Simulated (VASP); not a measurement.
A run of VASP 6.6.1:

File INCAR:

```
SYSTEM = NbAu3O4
  PREC = Accurate
  ENCUT = 600
  EDIFF = 1E-7
  ISMEAR = -1
  SIGMA = 0.03
  LREAL = .False.
  LASPH = .True.
  NELM = 120
  ALGO = Normal
  ISIF = 3
  LWAVE = .False.
  LCHARG = .False.
  GGA = PS
  IBRION = 2
  NSW = 100
  EDIFFG = -0.01
  GGA_COMPAT = .False.
  NELMIN = 4
```

Contents of KPOINTS:

```
regular mesh
0
Gamma
  6 6 6
  0 0 0
```

Contents of POSCAR:

```
NbAu3O4
1.0
   -3.0632004800      3.0632004800      3.0632004800
    3.0632004800     -3.0632004800      3.0632004800
    3.0632004800      3.0632004800     -3.0632004800
Nb Au O
1 3 4
Direct
    0.0000000000      0.0000000000      0.0000000000
    0.0000000000      0.5000000000      0.5000000000
    0.5000000000      0.0000000000      0.5000000000
    0.5000000000      0.5000000000      0.0000000000
    0.3421707700      0.0000000000      0.0000000000
    0.0000000000      0.3421707700      0.0000000000
    0.0000000000      0.0000000000      0.3421707700
    0.6578292300      0.6578292300      0.6578292300
```

Potentials or basis: VASP PAW PBE potentials, release 64 (Nb_sv, Au, O).

Command:

```console
$ cat potpaw_PBE.64/Nb_sv/POTCAR potpaw_PBE.64/Au/POTCAR potpaw_PBE.64/O/POTCAR > POTCAR
$ mpirun -np 1 vasp_std > vasp.out
```

Hardware: 1 thread of Intel(R) Xeon(R) 6975P-C (Granite Rapids), with other jobs on the host.

**Question.** How long does it take, and how much memory?

**Answer.** Run time: 6.4 min on 1 thread of Intel(R) Xeon(R) 6975P-C (Granite Rapids), on a shared host, peak memory 0.33 GiB. Counts: scf iterations 86, k points 16, ion steps 8.
